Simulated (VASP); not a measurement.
# ZnO (P6_3mc) in VASP: a series of runs, part 2 of 2

VASP 6.6.1.

## Step 3: Single point, PBE (z stretched by +1 %, then relaxed in part)

Contents of INCAR:

```
SYSTEM = ZnO
PREC = Accurate
ENCUT = 600
EDIFF = 1E-6
ISMEAR = -1
SIGMA = 0.02
LREAL = .FALSE.
LASPH = .TRUE.
NELM = 120
ALGO = Normal
ISIF = 2
LWAVE = .FALSE.
LCHARG = .FALSE.
GGA = PE
NBANDS = 26
GGA_COMPAT = .FALSE.
```

Contents of KPOINTS:

```
Automatic mesh
0
G
  11 11 6
  0 0 0
```

Contents of POSCAR:

```
ZnO
1.0
    3.2494000000      0.0000000000      0.0000000000
   -1.6247000000      2.8140629471      0.0000000000
    0.0000000000      0.0000000000      5.2558380000
Zn O
2 2
Direct
    0.3333333333      0.6666666667      0.0018317249
    0.6666666667      0.3333333333      0.5018317249
    0.3333333333      0.6666666667      0.3802682751
    0.6666666667      0.3333333333      0.8802682751
```

Potentials or basis: VASP PAW PBE potentials, release 64 (Zn, O).

Started as:

```sh
cat potpaw_PBE.64/Zn/POTCAR potpaw_PBE.64/O/POTCAR > POTCAR
mpirun -np 1 vasp_std > vasp.out
```

OUTCAR:

```text
SYSTEM = ZnO
   PREC = Accurate
   ENCUT = 600
   EDIFF = 1E-6
   ISMEAR = -1
   LREAL = .FALSE.
   LASPH = .TRUE.
   NELM = 120
   ISIF = 2
   GGA = PE

 ion  position               nearest neighbor table
   1  0.333  0.667  0.002-   4 1.98   4 1.98   4 1.98   3 1.99
   2  0.667  0.333  0.502-   3 1.98   3 1.98   3 1.98   4 1.99
   3  0.333  0.667  0.380-   2 1.98   2 1.98   2 1.98   1 1.99
   4  0.667  0.333  0.880-   1 1.98   1 1.98   1 1.98   2 1.99

  LATTYP: Found a hexagonal cell.
 ALAT       =     3.2494000000
 C/A-ratio  =     1.6174795347

  Lattice vectors:

 A1 = (   3.2494000000,   0.0000000000,   0.0000000000)
 A2 = (  -1.6247000000,   2.8140629471,   0.0000000000)
 A3 = (   0.0000000000,   0.0000000000,   5.2558380000)

Analysis of symmetry for initial positions (statically):
=====================================================================
 Subroutine PRICEL returns:
 Original cell was already a primitive cell.

 Routine SETGRP: Setting up the symmetry group for a
 hexagonal supercell.

 Subroutine GETGRP returns: Found 12 space group operations
 (whereof  6 operations were pure point group operations)
 out of a pool of 24 trial point group operations.

[... 169 lines left out ...]

 val. band max:        1.1201390696   @ k =   0.0000   0.0000   0.0000
 cond. band min:       1.8839677102   @ k =   0.0000   0.0000   0.0000
 fundamental gap:      0.7638286406
 Fermi energy:         1.5041465900

 k-point     1 :       0.0000    0.0000    0.0000
  band No.  band energies     occupation
      1     -16.8991      2.00000
      2     -16.1970      2.00000
      3      -4.5326      2.00000
      4      -4.5326      2.00000
      5      -4.4989      2.00000
      6      -4.4645      2.00000
[... 685 lines left out ...]
     25      14.1102      0.00000
     26      15.6102      0.00000

 [... further k-points ...]

------------------------ aborting loop because EDIFF is reached ----------------------------------------

  FORCE on cell =-STRESS in cart. coord.  units (eV):
  Direction    XX          YY          ZZ          XY          YZ          ZX
  --------------------------------------------------------------------------------------
  -------------------------------------------------------------------------------------
  Total        1.3267808      1.3267808      1.2607452      0.0000000      0.0000000      0.0000000
  in kB       44.2314116     44.2314117     42.0299579      0.0000000      0.0000000      0.0000000
  external PRESSURE =      43.4975937 kB  Pullay stress =       0.0000000 kB

 VOLUME and BASIS-vectors are now :
 -----------------------------------------------------------------------------
  energy-cutoff  :      600.00
  volume of cell :       48.06
      direct lattice vectors                 reciprocal lattice vectors
     3.249400000  0.000000000  0.000000000     0.307749123  0.177679039  0.000000000
    -1.624700000  2.814062947  0.000000000     0.000000000  0.355358078  0.000000000
     0.000000000  0.000000000  5.255838000     0.000000000  0.000000000  0.190264616

 POSITION                                       TOTAL-FORCE (eV/Angst)
 -----------------------------------------------------------------------------------
     -0.00000      1.87604      0.00963        -0.000000     -0.000000     -0.001507
      1.62470      0.93802      2.63755         0.000000      0.000000     -0.001507
     -0.00000      1.87604      1.99863         0.000000     -0.000000      0.001507
      1.62470      0.93802      4.62655        -0.000000      0.000000      0.001507
 -----------------------------------------------------------------------------------
    total drift:                               -0.000000      0.000000     -0.002678

  FREE ENERGIE OF THE ION-ELECTRON SYSTEM (eV)
  ---------------------------------------------------
  free  energy   TOTEN  =       -17.8429236216 eV

  energy  without entropy=      -17.8429236215  energy(sigma->0) =      -17.84292362
```

stdout:

```text
POSCAR found type information on POSCAR ZnO
 POSCAR found :  2 types and       4 ions
 scaLAPACK will be used
 LDA part: xc-table for (Slater+PW92), standard interpolation
 POSCAR, INCAR and KPOINTS ok, starting setup
 FFT: planning ... GRIDC
 FFT: planning ... GRID_SOFT
 FFT: planning ... GRID
 WAVECAR not read
 entering main loop
```

Wall time 1.8 min (1 thread of AMD EPYC 7R43 (Zen 3), shared host); peak memory 0.19 GiB.

Results:

```yaml
Free_energy: -17.8429 eV
Pressure: 4.3 GPa
Band_gap_on_the_k_mesh: 0.76 eV
```

Levels at points of the mesh, in eV from the valence-band top:
| k point | band 16 | band 17 | band 18 | band 19 | band 20 | band 21 |
| --- | --- | --- | --- | --- | --- | --- |
| (0.00, 0.00, 0.00) | -0.09 | 0.00 | 0.00 | 0.76 | 5.20 | 8.14 |
| (0.00, 0.00, 0.50) | -0.39 | -0.39 | -0.39 | 3.42 | 3.42 | 10.01 |

Caveat: the cell differs from its parent crystal (z stretched by +1 %, then relaxed in part); the cell stands under pressure; semilocal functionals underestimate gaps, and a narrow one can read as zero.

## Step 4: Single point, PBE (12.13 Å³/atom)

This run uses another cell than the first one, of 12.13 Å³/atom.

Contents of INCAR:

```
  ALGO = Normal
  EDIFF = 1E-6
  ENCUT = 600
  GGA = PE
  GGA_COMPAT = F
  ISIF = 2
  ISMEAR = -1
  LASPH = T
  LCHARG = T
  LELF = T
  LREAL = F
  LVHAR = T
  LWAVE = F
  NBANDS = 26
  NELM = 120
  PREC = Accurate
  SIGMA = 0.02
```

Contents of KPOINTS:

```
k-points
0
Gamma
  11 11 6
```

Contents of POSCAR:

```
ZnO
1.0
    3.2709198325      0.0000000000      0.0000000000
   -1.6354599162      2.8326996687      0.0000000000
    0.0000000000      0.0000000000      5.2382632560
Zn O
2 2
Direct
    0.3333333333      0.6666666667      0.0004799578
    0.6666666667      0.3333333333      0.5004799578
    0.3333333333      0.6666666667      0.3816200422
    0.6666666667      0.3333333333      0.8816200422
```

Potentials or basis: VASP PAW PBE potentials, release 64 (Zn, O).

Started as:

```sh
cat potpaw_PBE.64/Zn/POTCAR potpaw_PBE.64/O/POTCAR > POTCAR
mpirun -np 1 vasp_std > vasp.out
```

OUTCAR:

```text
EDIFF = 1E-6
   ENCUT = 600
   GGA = PE
   ISIF = 2
   ISMEAR = -1
   LASPH = T
   LREAL = F
   NELM = 120
   PREC = Accurate

 ion  position               nearest neighbor table
   1  0.333  0.667  0.000-   4 1.99   4 1.99   4 1.99   3 2.00
   2  0.667  0.333  0.500-   3 1.99   3 1.99   3 1.99   4 2.00
   3  0.333  0.667  0.382-   2 1.99   2 1.99   2 1.99   1 2.00
   4  0.667  0.333  0.882-   1 1.99   1 1.99   1 1.99   2 2.00

  LATTYP: Found a hexagonal cell.
 ALAT       =     3.2709198325
 C/A-ratio  =     1.6014648858

  Lattice vectors:

 A1 = (   3.2709198325,   0.0000000000,   0.0000000000)
 A2 = (  -1.6354599162,   2.8326996687,   0.0000000000)
 A3 = (   0.0000000000,   0.0000000000,   5.2382632560)

Analysis of symmetry for initial positions (statically):
=====================================================================
 Subroutine PRICEL returns:
 Original cell was already a primitive cell.

 Routine SETGRP: Setting up the symmetry group for a
 hexagonal supercell.

 Subroutine GETGRP returns: Found 12 space group operations
[... 169 lines left out ...]
  energy without entropy =      -17.85400875  energy(sigma->0) =      -17.85400875

 E-fermi :   1.4093     XC(G=0): -10.8074

 val. band max:        1.0263092212   @ k =   0.0000   0.0000   0.0000
 cond. band min:       1.7881197155   @ k =   0.0000   0.0000   0.0000
 fundamental gap:      0.7618104943
 Fermi energy:         1.4093429015

 k-point     1 :       0.0000    0.0000    0.0000
  band No.  band energies     occupation
      1     -16.9082      2.00000
      2     -16.2080      2.00000
      3      -4.5805      2.00000
      4      -4.5805      2.00000
      5      -4.5122      2.00000
      6      -4.4374      2.00000
[... 685 lines left out ...]
     25      13.9530      0.00000
     26      15.4383      0.00000

 [... further k-points ...]

------------------------ aborting loop because EDIFF is reached ----------------------------------------

  FORCE on cell =-STRESS in cart. coord.  units (eV):
  Direction    XX          YY          ZZ          XY          YZ          ZX
  --------------------------------------------------------------------------------------
  -------------------------------------------------------------------------------------
  Total        0.7996467      0.7996467      1.0313451      0.0000000      0.0000000      0.0000000
  in kB       26.3967815     26.3967815     34.0452748      0.0000000      0.0000000      0.0000000
  external PRESSURE =      28.9462793 kB  Pullay stress =       0.0000000 kB

 VOLUME and BASIS-vectors are now :
 -----------------------------------------------------------------------------
  energy-cutoff  :      600.00
  volume of cell :       48.54
      direct lattice vectors                 reciprocal lattice vectors
     3.270919833  0.000000000  0.000000000     0.305724399  0.176510064  0.000000000
    -1.635459916  2.832699669  0.000000000     0.000000000  0.353020128  0.000000000
     0.000000000  0.000000000  5.238263256     0.000000000  0.000000000  0.190902967

 POSITION                                       TOTAL-FORCE (eV/Angst)
 -----------------------------------------------------------------------------------
     -0.00000      1.88847      0.00251        -0.000000      0.000000      0.001150
      1.63546      0.94423      2.62165        -0.000000      0.000000      0.001150
     -0.00000      1.88847      1.99903        -0.000000     -0.000000     -0.001150
      1.63546      0.94423      4.61816         0.000000     -0.000000     -0.001150
 -----------------------------------------------------------------------------------
    total drift:                               -0.000000      0.000000     -0.001258

  FREE ENERGIE OF THE ION-ELECTRON SYSTEM (eV)
  ---------------------------------------------------
  free  energy   TOTEN  =       -17.8540087491 eV

  energy  without entropy=      -17.8540087490  energy(sigma->0) =      -17.85400875
```

Run time: 98 s. Hardware: 1 thread of AMD EPYC 7R43 (Zen 3), shared host; peak memory 0.19 GiB.

What came out:

| Item | Value |
| --- | --- |
| Free energy | -17.8540 eV |
| Pressure | 2.9 GPa |
| Band gap on the k mesh | 0.76 eV |

Levels at points of the mesh, in eV from the valence-band top:
| k point | band 15 | band 16 | band 17 | band 18 | band 19 | band 20 | band 21 | band 22 |
| --- | --- | --- | --- | --- | --- | --- | --- | --- |
| (0.00, 0.00, 0.00) | -0.77 | -0.08 | 0.00 | 0.00 | 0.76 | 5.12 | 8.19 | 12.74 |
| (0.00, 0.00, 0.50) | -0.38 | -0.38 | -0.38 | -0.38 | 3.41 | 3.41 | 10.02 | 10.02 |

Caveat: semilocal functionals underestimate gaps, and a narrow one can read as zero.

## Step 5: Overview

| cell | gap on the mesh (eV) | pressure (GPa) |
| --- | --- | --- |
| a = 3.249, b = 3.249, c = 5.152 Å, angles 90.0, 90.0, 120.0°, 4 atoms, atomic positions A | 0.82 | 7.4 |
| a = 3.249, b = 3.249, c = 5.256 Å, angles 90.0, 90.0, 120.0°, 4 atoms, atomic positions B | 0.76 | 4.3 |
| a = 3.271, b = 3.271, c = 5.238 Å, angles 90.0, 90.0, 120.0°, 4 atoms, atomic positions C | 0.76 | 2.9 |

Alike in all rows: task single point; level PBE; potentials or basis VASP PAW PBE potentials, release 64 (Zn, O); no spin polarisation; k mesh 11 × 11 × 6; cutoff (eV) 600; smearing fermi-dirac 0.02 eV.

Caveats: the cell stands under pressure (at least some runs); semilocal functionals underestimate gaps, and a narrow one can read as zero (at least some runs).

Total energies depend on the potentials used, so only differences within one code and one set of settings carry meaning.
